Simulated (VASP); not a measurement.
# InSe in VASP: single point with PBE+D3(BJ)

Aim: the single point of InSe with PBE+D3(BJ).

Program: VASP 6.6.1. These are calculated values, not measurements. Logs are shortened: lines on timing, memory, paths and dates and some standing lists are left out, and cuts for length are marked.

## 1. The cell of the first run

The cell holds a slab with vacuum, 8 atoms: a = 4.027 Å, b = 4.027 Å, c = 28.271 Å, α = 90.00°, β = 90.00°, γ = 120.00°.

## 2. Single point, PBE+D3(BJ) (layers slid over each other)

INCAR reads:

```
SYSTEM = InSe
ALGO = Normal
DIPOL = 0.5 0.5 0.415
EDIFF = 1E-6
ENCUT = 520
GGA = PE
IDIPOL = 3
ISIF = 2
ISMEAR = 0
IVDW = 12
LASPH = .TRUE.
LCHARG = .TRUE.
LDIPOL = .TRUE.
LELF = .TRUE.
LREAL = .FALSE.
LVACPOTAV = .TRUE.
LVHAR = .TRUE.
LWAVE = .FALSE.
NBANDS = 48
NELM = 80
PREC = Accurate
SIGMA = 0.05
```

KPOINTS reads:

```
k-points
0
G
  9 9 1
  0 0 0
```

POSCAR reads:

```
InSe
1.0
    4.0266103640      0.0000000000      0.0000000000
   -2.0133051820      3.4871468663      0.0000000000
    0.0000000000      0.0000000000     28.2707108021
Se In
4 4
Direct
    0.0000000000      0.0000000000      0.1591753399
    0.0000000000      0.0000000000      0.3496677346
    0.2222222222      0.8888888889      0.4808989592
    0.2222222222      0.8888888889      0.6713913539
    0.6666666667      0.3333333333      0.2049979895
    0.6666666667      0.3333333333      0.3038451603
    0.8888888889      1.2222222222      0.5267216088
    0.8888888889      1.2222222222      0.6255687796
```

Potentials or basis: VASP PAW PBE potentials, release 64 (Se, In_d).

Command:

```console
cat potpaw_PBE.64/Se/POTCAR potpaw_PBE.64/In_d/POTCAR > POTCAR
mpirun -np 1 vasp_std > vasp.out
```

OUTCAR:

```text
SYSTEM = InSe
   EDIFF = 1E-6
   ENCUT = 520
   GGA = PE
   ISIF = 2
   ISMEAR = 0
   IVDW = 12
   LASPH = .TRUE.
   LREAL = .FALSE.
   NELM = 80
   PREC = Accurate
 IVDW          = 12

 ion  position               nearest neighbor table
   1  0.000  0.000  0.159-   5 2.66   5 2.66   5 2.66
   2  0.000  0.000  0.350-   6 2.66   6 2.66   6 2.66
   3  0.222  0.889  0.481-   7 2.66   7 2.66   7 2.66
   4  0.222  0.889  0.671-   8 2.66   8 2.66   8 2.66
   5  0.667  0.333  0.205-   1 2.66   1 2.66   1 2.66   6 2.79
   6  0.667  0.333  0.304-   2 2.66   2 2.66   2 2.66   5 2.79
   7  0.889  0.222  0.527-   3 2.66   3 2.66   3 2.66   8 2.79
   8  0.889  0.222  0.626-   4 2.66   4 2.66   4 2.66   7 2.79

  LATTYP: Found a hexagonal cell.
 ALAT       =     4.0266103640
 C/A-ratio  =     7.0209700583

  Lattice vectors:

 A1 = (   4.0266103640,   0.0000000000,   0.0000000000)
 A2 = (  -2.0133051820,   3.4871468663,   0.0000000000)
 A3 = (   0.0000000000,   0.0000000000,  28.2707108021)

Analysis of symmetry for initial positions (statically):
=====================================================================
 Subroutine PRICEL returns:
 Original cell was already a primitive cell.

 Routine SETGRP: Setting up the symmetry group for a
 hexagonal supercell.

 Subroutine GETGRP returns: Found  1 space group operations
 (whereof  1 operations were pure point group operations)
 out of a pool of 24 trial point group operations.

The static configuration has the point symmetry C_1 .

Analysis of symmetry for dynamics (positions and initial velocities):
=====================================================================
 Subroutine PRICEL returns:
 Original cell was already a primitive cell.

 Routine SETGRP: Setting up the symmetry group for a
 hexagonal supercell.

 Subroutine GETGRP returns: Found  1 space group operations
 (whereof  1 operations were pure point group operations)
 out of a pool of 24 trial point group operations.

The dynamic configuration has the point symmetry C_1 .

 Subroutine INISYM returns: Found  1 space group operations
 (whereof  1 operations are pure point group operations),
 and found     1 'primitive' translations

----------------------------------------------------------------------------------------

                                     Primitive cell

  volume of cell :     396.9598

  direct lattice vectors                    reciprocal lattice vectors
     4.026610364  0.000000000  0.000000000     0.248347843  0.143383694  0.000000000
    -2.013305182  3.487146866  0.000000000     0.000000000  0.286767388  0.000000000
     0.000000000  0.000000000 28.270710802     0.000000000  0.000000000  0.035372298

  length of vectors
     4.026610364  4.026610364 28.270710802     0.286767388  0.286767388  0.035372298

  position of ions in fractional coordinates (direct lattice)
     0.000000000  0.000000000  0.159175340
     0.000000000  0.000000000  0.349667735
     0.222222222  0.888888889  0.480898959
     0.222222222  0.888888889  0.671391354
     0.666666667  0.333333333  0.204997990
     0.666666667  0.333333333  0.303845160
     0.888888889  0.222222222  0.526721609
     0.888888889  0.222222222  0.625568780

  ion indices of the primitive-cell ions
   primitive index   ion index
                 1           1
                 2           2
                 3           3
                 4           4
                 5           5
                 6           6
                 7           7
                 8           8

----------------------------------------------------------------------------------------

 KPOINTS: k-points

Automatic generation of k-mesh.
 Grid dimensions read from file:
 generate k-points for:    9    9    1

 Generating k-lattice:

  Cartesian coordinates                     Fractional coordinates (reciprocal lattice)
     0.027594205  0.015931522  0.000000000     0.111111111  0.000000000  0.000000000
     0.000000000  0.031863043  0.000000000     0.000000000  0.111111111  0.000000000
     0.000000000  0.000000000  0.035372298     0.000000000  0.000000000  1.000000000

  Length of vectors
     0.031863043  0.031863043  0.035372298

  Shift w.r.t. Gamma in fractional coordinates (k-lattice)
     0.000000000  0.000000000  0.000000000

 Subroutine IBZKPT returns following result:
 ===========================================

 Found     41 irreducible k-points:

 Following reciprocal coordinates:
            Coordinates               Weight
  0.000000  0.000000  0.000000      1.000000
  0.111111 -0.000000  0.000000      2.000000
  0.000000  0.111111  0.000000      2.000000
 -0.111111  0.111111  0.000000      2.000000
  0.222222  0.000000  0.000000      2.000000
  0.000000  0.222222  0.000000      2.000000
[... 16 lines left out ...]
  0.333333  0.111111  0.000000      2.000000
 -0.111111  0.444444  0.000000      2.000000
 [... further k-points ...]
   k-points           NKPTS =     41   k-points in BZ     NKDIM =     41   number of bands    NBANDS=     48
   number of dos      NEDOS =    301   number of ions     NIONS =      8
   total plane-waves  NPLWV = 189000
   dimension x,y,z NGX =    30 NGY =   30 NGZ =  210
   dimension x,y,z NGXF=    60 NGYF=   60 NGZF=  420
   ions per type =               4   4
   NGX,Y,Z   is equivalent  to a cutoff of  12.39, 12.39, 12.35 a.u.
   NGXF,Y,Z  is equivalent  to a cutoff of  24.77, 24.77, 24.70 a.u.
 SYSTEM =  InSe
   PREC   = accura    normal or accurate (medium, high low for compatibility)
   ISTART =      0    job   : 0-new  1-cont  2-samecut
   ICHARG =      2    charge: 1-file 2-atom 10-const
   ISPIN  =      1    spin polarized calculation?
   LNONCOLLINEAR =      F non collinear calculations
   LSORBIT =      F    spin-orbit coupling
   LASPH  =      T    aspherical Exc in radial PAW
   ENCUT  =  520.0 eV  38.22 Ry    6.18 a.u.   7.49  7.49 52.56*2*pi/ulx,y,z
   NELM   =     80;   NELMIN=  2; NELMDL= -5     # of ELM steps
   EDIFF  = 0.1E-05   stopping-criterion for ELM
   LREAL  =      F    real-space projection
   EDIFFG = 0.1E-04   stopping-criterion for IOM
   NSW    =      0    number of steps for IOM
   IBRION =     -1    ionic relax: 0-MD 1-quasi-New 2-CG
   NFREE  =      0    steps in history (QN), initial steepest desc. (CG)
   ISIF   =      2    stress and relaxation
   ISYM   =      2    0-nonsym 1-usesym 2-fastsym
   POTIM  = 0.5000    time-step for ionic-motion
   TEBEG  =    0.0;   TEEND  =   0.0 temperature during run
   PSTRESS=    0.0 pullay stress
   NELECT =      76.0000    total number of electrons
   NUPDOWN=      -1.0000    fix difference up-down
   EMIN   =  10.00;   EMAX   =-10.00  energy-range for DOS
   EFERMI =   0.00;   METHOD = LEGACY
   ISMEAR =     0;   SIGMA  =   0.05  broadening in eV -4-tet -1-fermi 0-gaus
   EFERMI_NEDOS =   21; number of points for ismear=-14 and -15
   IALGO  =     38    algorithm
   IMIX   =      4    mixing-type and parameters
     AMIX     =   0.40;   BMIX     =  1.00
     AMIX_MAG =   1.60;   BMIX_MAG =  1.00
  volume/ion in A,a.u.               =      49.62       334.85
  Fermi-wavevector in a.u.,A,eV,Ry     =   0.943548  1.783047 12.113024  0.890282
  Thomas-Fermi vector in A             =   2.071266
   LORBIT       =      0    0 simple, 1 ext, 2 COOP (PROOUT), +10 PAW based schemes
   GGA     = PE    functional components
   LHFCALC =     F    Hartree Fock is set to
   AEXX    =    0.0000 exact exchange contribution
   IVDW    =    12    specifies the selected vdW correction
   LEPSILON=     F    determine dielectric tensor
   LRPA    =     F    only Hartree local field effects (RPA)
 non-spin polarized calculation
 Gauss-broadening in eV      SIGMA  =   0.05
  energy-cutoff  :      520.00
  volume of cell :      396.96
 maximum number of plane-waves:     10749
 NGX is ok and might be reduce to    30

 dipolmoment           0.000000      0.000000     -0.000000 electrons x Angstroem

 number of electron      75.9999998 magnetization

 dipolmoment           0.000000      0.000000      0.000022 electrons x Angstroem

 Free energy of the ion-electron system (eV)
  ---------------------------------------------------
  ext. energy  EPLUGINS =         0.00000000
  ---------------------------------------------------
  free energy    TOTEN  =       -28.39685241 eV

  energy without entropy =      -28.39685241  energy(sigma->0) =      -28.39685241

 E-fermi :  -0.0582     XC(G=0):  -5.6992

 val. band max:       -0.2779511528   @ k =   0.0000   0.1111   0.0000
 cond. band min:       0.9613078612   @ k =   0.0000   0.0000   0.0000
 fundamental gap:      1.2392590140
 Fermi energy:        -0.0581793339

 k-point     1 :       0.0000    0.0000    0.0000
  band No.  band energies     occupation
      1     -14.5160      2.00000
      2     -14.5158      2.00000
      3     -14.3329      2.00000
      4     -14.3326      2.00000
      5     -14.3323      2.00000
      6     -14.3322      2.00000
[... 40 lines left out ...]
     47       5.0246      0.00000
     48       5.2182      0.00000

 k-point     2 :       0.1111   -0.0000    0.0000
  band No.  band energies     occupation
      1     -14.5154      2.00000
      2     -14.5151      2.00000
      3     -14.3728      2.00000
      4     -14.3717      2.00000
      5     -14.3308      2.00000
      6     -14.3307      2.00000
[... 40 lines left out ...]
     47       5.0865      0.00000
     48       5.2047      0.00000

 k-point     3 :       0.0000    0.1111    0.0000
  band No.  band energies     occupation
      1     -14.5154      2.00000
      2     -14.5151      2.00000
      3     -14.3728      2.00000
      4     -14.3717      2.00000
      5     -14.3307      2.00000
      6     -14.3307      2.00000
[... 40 lines left out ...]
     47       5.0882      0.00000
     48       5.2006      0.00000

 k-point     4 :      -0.1111    0.1111    0.0000
  band No.  band energies     occupation
      1     -14.5154      2.00000
      2     -14.5151      2.00000
      3     -14.3727      2.00000
      4     -14.3717      2.00000
      5     -14.3311      2.00000
      6     -14.3305      2.00000
[... 958 lines left out ...]
     47       4.6320      0.00000
     48       4.6929      0.00000

 k-point    23 :       0.3333    0.1111    0.0000
  band No.  band energies     occupation
      1     -14.6067      2.00000
      2     -14.6039      2.00000
      3     -14.5023      2.00000
      4     -14.4997      2.00000
      5     -14.4605      2.00000
      6     -14.4602      2.00000
[... 40 lines left out ...]
     47       4.4705      0.00000
     48       4.5565      0.00000

 k-point    24 :      -0.1111    0.4444    0.0000
  band No.  band energies     occupation
      1     -14.6068      2.00000
      2     -14.6039      2.00000
      3     -14.5024      2.00000
      4     -14.4996      2.00000
      5     -14.4605      2.00000
      6     -14.4602      2.00000
[... 40 lines left out ...]
     47       4.4818      0.00000
     48       4.5558      0.00000

 [... further k-points ...]

------------------------ aborting loop because EDIFF is reached ----------------------------------------

 Edisp (eV)   -1.96773

 E8    (eV) :    -0.9225

  FORCE on cell =-STRESS in cart. coord.  units (eV):
  Direction    XX          YY          ZZ          XY          YZ          ZX
  --------------------------------------------------------------------------------------
  -------------------------------------------------------------------------------------
  Total      -0.04567    -0.08332    -0.32750    -0.01344    -0.03586     0.09961
  in kB      -0.18432    -0.33630    -1.32182    -0.05424    -0.14473     0.40206
  external pressure =       -0.61 kB  Pullay stress =        0.00 kB

 VOLUME and BASIS-vectors are now :
 -----------------------------------------------------------------------------
  energy-cutoff  :      520.00
  volume of cell :      396.96
      direct lattice vectors                 reciprocal lattice vectors
     4.026610364  0.000000000  0.000000000     0.248347843  0.143383694  0.000000000
    -2.013305182  3.487146866  0.000000000     0.000000000  0.286767388  0.000000000
     0.000000000  0.000000000 28.270710802     0.000000000  0.000000000  0.035372298

 POSITION                                       TOTAL-FORCE (eV/Angst)
 -----------------------------------------------------------------------------------
      0.00000      0.00000      4.50000        -0.000781      0.000445     -0.012289
      0.00000      0.00000      9.88536        -0.023602      0.009678      0.057105
     -0.89480      3.09969     13.59536         0.021509     -0.006632     -0.057258
     -0.89480      3.09969     18.98071         0.000441     -0.000088      0.012259
      2.01331      1.16238      5.79544        -0.002055      0.001010      0.013780
      2.01331      1.16238      8.58992         0.003620     -0.002951      0.010121
      3.13181      0.77492     14.89079        -0.000707     -0.001274     -0.009721
      3.13181      0.77492     17.68527         0.001573     -0.000188     -0.013998
 -----------------------------------------------------------------------------------
    total drift:                                0.000164     -0.000151     -0.000150

  FREE ENERGIE OF THE ION-ELECTRON SYSTEM (eV)
  ---------------------------------------------------
  free  energy   TOTEN  =       -30.3645778746 eV

  energy  without entropy=      -30.3645778746  energy(sigma->0) =      -30.36457787

 vacuum level on the upper side and lower side of the slab         5.492         5.491
```

It took 29 min on 1 thread of Intel Xeon 8481C, shared host; peak memory 0.83 GiB.

Results:

- Free energy: -30.3646 eV
- Largest force: 0.063 eV/Å
- Band gap on the k mesh: 1.24 eV (least direct gap 1.28 eV)
- Dispersion energy per atom: -0.246 eV

Forces on the atoms (eV/Å):
```
Se  -0.001  0.000 -0.012
Se  -0.024  0.010  0.057
Se   0.022 -0.007 -0.057
Se   0.000  0.000  0.012
In  -0.002  0.001  0.014
In   0.004 -0.003  0.010
In  -0.001 -0.001 -0.010
In   0.002  0.000 -0.014
```

Levels at points of the mesh, in eV from the valence-band top:
```
           k point  band 36  band 37  band 38  band 39  band 40  band 41
(0.00, 0.00, 0.00)    -0.60    -0.54    -0.04     1.24     1.66     2.58
```

Caveat: the cell differs from its parent crystal (layers slid over each other); spin-orbit coupling is left out, which moves the levels of the heavy elements.
